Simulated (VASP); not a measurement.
Wanted: the native input for a VASP 6.6.1 run.

```yaml
Task: single point
Functional: PBE
Potentials_or_basis: VASP PAW PBE potentials, release 64 (Ac, Sb)
Cutoff: 500 eV
k_mesh: 8 × 8 × 8
Occupations: gaussian, width 0.05 eV
Spin: no spin polarisation
Dipole_correction: no
Further_INCAR_settings: ALGO = Normal; EDIFF = 1e-06; NBANDS = 24
```

The structure of AcSb lies in POSCAR:

```
AcSb
1.0
    2.3111891492     -6.7402145256      0.0000000000
    2.3111891492      6.7402145256      0.0000000000
    0.0000000000      0.0000000000      5.1777589172
Ac Sb
2 2
Direct
    0.8736177861      0.1263822139      0.2500000000
    0.1263822139      0.8736177861      0.7500000000
    0.6187886688      0.3812113312      0.2500000000
    0.3812113312      0.6187886688      0.7500000000
```

One way to write it, as run:

INCAR

```
PREC = Accurate ; ENCUT = 500
EDIFF = 1E-6 ; ISMEAR = 0
SIGMA = 0.05 ; LREAL = False
LASPH = True ; NELM = 200
ALGO = Normal ; ISIF = 2
LWAVE = False ; LCHARG = False
GGA = PE ; NBANDS = 24
GGA_COMPAT = False ; LMAXMIX = 6
```

KPOINTS

```
Automatic mesh
0
Gamma
  8 8 8
```

Potentials or basis: VASP PAW PBE potentials, release 64 (Ac, Sb).

The run is started by

```sh
$ cat potpaw_PBE.64/Ac/POTCAR potpaw_PBE.64/Sb/POTCAR > POTCAR
$ mpirun -np 1 vasp_std > vasp.out
```

Results of the run:

| Item | Value |
| --- | --- |
| Pressure | -3.3 GPa |
| Largest force | 0.006 eV/Å |
| Band gap on the k mesh | zero (bands 16 and 17 overlap by 0.09 eV) |

Caveat: the cell stands under tension; spin-orbit coupling is left out, which moves the levels of the heavy elements.

It took 16 min on 1 thread of Intel Xeon 8259CL (shared host), peak memory 0.63 GiB.
